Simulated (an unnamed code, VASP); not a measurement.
Two plane-wave programs on AlGa3N4

```
Al N Ga
1.0
     3.15985    0.00000    0.00000
     0.00000    3.15985    0.00000
     0.00000    0.00000    8.91858
Al N Ga
1 4 3
Direct
  0.00000 0.00000 0.00000
  0.00000 0.50000 0.11762
  0.50000 0.00000 0.37309
  0.00000 0.50000 0.62691
  0.50000 0.00000 0.88238
  0.50000 0.50000 0.24591
  0.00000 0.00000 0.50000
  0.50000 0.50000 0.75409
```

Alike in both runs: task single point; functional r2SCAN; k mesh 8 × 8 × 4; no spin polarisation.

```csv
,VASP,unnamed code
version,VASP 6.6.1,unnamed code
potentials or method,"VASP PAW PBE potentials, release 64 (Al, N, Ga_d)","plane waves, PAW"
plane-wave cutoff (eV),660,500
occupations,"gaussian, width 0.01 eV",fixed
valence electrons in the cell,62,62
```

|  | VASP | unnamed code | unnamed code less VASP |
| --- | --- | --- | --- |
| gap on the k mesh at the Fermi level (eV) | 2.71 | 2.71 | +0.002 |
| pressure (GPa) | 0.7 | 0.0 | -0.74 |
| rms of the force components (eV/Å) | 0.026 | 0.000 | -0.0256 |

VASP's potentials were made for PBE, not for r2SCAN.

Time and hardware:

- unnamed code: 11 s of wall time on 4 threads of an Arm Neoverse V1, started by `dft run input.yaml --threads 4 --pin off --max-ram 6451MiB --backend cpu --events-out ev --progress --plain --runs-dir out`.

Each run was timed once on a host shared with other jobs, which can slow it. A time includes anything else that the run computed. The unnamed code was a development build.
